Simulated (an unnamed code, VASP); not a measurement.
## Ge: VASP beside the unnamed code

Contents of POSCAR:

```
Ge
1.0
    0.0000000000      2.7580507500      2.9702085000
    2.7580507500      0.0000000000      2.9702085000
    2.7580507500      2.7580507500      0.0000000000
Ge
2
Direct
    0.5000000000      0.5000000000      0.5000000000
    0.7500000000      0.7500000000      0.7500000000
```

Contents of INCAR.step1:

```
SYSTEM = Ge
PREC = Accurate ; ENCUT = 520
ISMEAR = 0 ; SIGMA = 0.05
LREAL = .False. ; LASPH = .True.
NELM = 80 ; NBANDS = 21
GGA = PE ; ALGO = Normal
EDIFF = 1E-4 ; LWAVE = .True.
LCHARG = .False.
```

The input INCAR.step2:

```
SYSTEM = Ge
PREC = Accurate ; ENCUT = 520
EDIFF = 1E-7 ; ISMEAR = 0
SIGMA = 0.05 ; LREAL = .False.
LASPH = .True. ; NELM = 80
ALGO = Normal ; ISIF = 2
LWAVE = .False. ; LCHARG = .False.
METAGGA = R2SCAN ; LMIXTAU = .True.
NBANDS = 21 ; ISTART = 1
```

The input KPOINTS:

```
regular mesh
0
Gamma
  10 10 10
  0 0 0
```

Input for the unnamed code:

```yaml
crystal:
  lattice:
    - [0.0, 2.75805075, 2.9702085]
    - [2.75805075, 0.0, 2.9702085]
    - [2.75805075, 2.75805075, 0.0]
  atoms:
    - { symbol: Ge, position: [0.5, 0.5, 0.5] }
    - { symbol: Ge, position: [0.75, 0.75, 0.75] }
basis:
  ecutwfc: 500
kpoints:
  mp_grid: { grid: [10, 10, 10] }
hamiltonian:
  xc: r2scan
scf:
  occupations: { method: gaussian, width: 0.05 }
output:
  forces: true
  stress: true
  eigenvalues: true
```

Change from the starting cell: strain -0.025 along x and y, +0.050 along z, atoms carried along.

Alike in both runs: task single point; functional r2SCAN; k mesh 10 × 10 × 10; occupations gaussian, width 0.05 eV; no spin polarisation.

|  | VASP | unnamed code |
| --- | --- | --- |
| version | VASP 6.6.1 | unnamed code |
| potentials or method | VASP PAW PBE potentials, release 64 (Ge_d) | scalar-relativistic, plane waves, PAW |
| plane-wave cutoff (eV) | 520 | 500 |
| valence electrons in the cell | 28 | 28 |

VASP gave:

| Property | Result |
| --- | --- |
| gap on the k mesh at the Fermi level (eV) | 0.11 |
| least direct gap on the mesh (eV) | 0.14 |
| pressure (GPa) | 0.8 |
| traceless stress, the component that is largest in VASP (GPa) | -4.60 |

Q: Estimate the unnamed code's values.

A: gap on the k mesh at the Fermi level (eV): 0.13; least direct gap on the mesh (eV): 0.18; pressure (GPa): 0.8; traceless stress, the component that is largest in VASP (GPa): -4.63.

VASP's potentials were made for PBE, not for r2SCAN. The functional is the same, so the differences come from potentials, cutoffs and numerics.

Run times:

|  | VASP | unnamed code |
| --- | --- | --- |
| wall time | not given | 4.7 s |
| run on | 1 core | 1 thread |
| processor | Intel Xeon Platinum 8259CL (Skylake/Cascade Lake) | Intel Xeon 6975P-C (Granite Rapids) |
| launch command | `mpirun -np 1 vasp_std > vasp.out` | `dft run input.yaml --threads 1 --pin off --max-ram 2560MiB --backend cpu --events-out ev --progress --plain --runs-dir out` |

Each time is that of a single run on a shared host, so it is rough. A time includes anything else that the run computed. The unnamed code was a development build. These times show the scale of the cost.
